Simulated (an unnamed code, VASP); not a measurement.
**One calculation of Mn, two programs**

INCAR

```
SYSTEM = Mn
PREC = Accurate
ENCUT = 520
EDIFF = 1E-7
ISMEAR = -1
SIGMA = 0.05
LREAL = .False.
LASPH = .True.
NELM = 150
ALGO = Normal
ISIF = 2
LWAVE = .False.
LCHARG = .False.
ISPIN = 2
MAGMOM = 0.802 0.802 -0.714 -0.714
LORBIT = 11
LMAXMIX = 4
GGA = RE
NBANDS = 38
```

File KPOINTS:

```
regular mesh
0
Gamma
  16 16 5
  0 0 0
```

The input POSCAR:

```
Mn
1.0
    2.5339415484      0.0000000000      0.0000000000
   -1.2669707742      2.1944577526      0.0000000000
    0.0000000000      0.0000000000      8.2182850459
Mn
4
Direct
    1.0000000000      0.0000000000      1.0000000000
    1.0000000000      0.0000000000      0.5000000000
    0.3333333333      0.6666666667      0.2500000000
    0.6666666667      0.3333333333      0.7500000000
```

Input for the unnamed code:

```yaml
crystal:
  lattice:
    - [2.5339415484, 0.0, 0.0]
    - [-1.2669707742, 2.1944577526, 0.0]
    - [0.0, 0.0, 8.2182850459]
  atoms:
    - { symbol: Mn, position: [1.0, 0.0, 1.0], spin: 0.802 }
    - { symbol: Mn, position: [1.0, 0.0, 0.5], spin: 0.802 }
    - { symbol: Mn, position: [0.3333333333, 0.6666666667, 0.25], spin: -0.714 }
    - { symbol: Mn, position: [0.6666666667, 0.3333333333, 0.75], spin: -0.714 }
hamiltonian:
  xc: revpbe
  pseudopotentials:
    kind: paw
    paw:
      Mn: "pseudopotentials/Mn.paw"
basis:
  ecutwfc: 420
  fft_grid_basis: typed
kpoints:
  mp_grid: { grid: [16, 16, 5], shift: [0, 0, 0] }
magnetization:
  spin_polarized: true
scf:
  occupations: { method: fermi_dirac, width: 0.05 }
  lower_state_search: "off"
output:
  stress: true
  write_density: true
  write_potential: true
  elf: true
  volumetric_format: npy
```

Alike in both runs: task single point; functional revPBE; k mesh 16 × 16 × 5; occupations fermi-dirac, width 0.05 eV; collinear spin.

```csv
,VASP,unnamed code
version,VASP 6.6.1,unnamed code
potentials or method,"VASP PAW PBE potentials, release 64 (Mn_pv)","plane waves (420 eV) with PAW, scalar-relativistic"
plane-wave cutoff (eV),520,420
valence electrons in the cell,52,60
```

The unnamed code gave:

* pressure (GPa): -6.3
* traceless stress, the component that is largest in VASP (GPa): 0.82
* net moment per atom (μB): 0.03
* size of the moment on the site where the two differ most (μB): 1.03

Question: Which values does VASP return?

Answer: Pressure (GPa): -5.9; traceless stress, the component that is largest in VASP (GPa): 0.87; net moment per atom (μB): 0.02; size of the moment on the site where the two differ most (μB): 1.09.

VASP's potentials were made for PBE, not for revPBE. Site moments also hang on the region over which each program counts them. VASP's potentials hold 52 valence electrons a cell and the unnamed code's 60, so a difference there can come from the potentials and not from the codes.
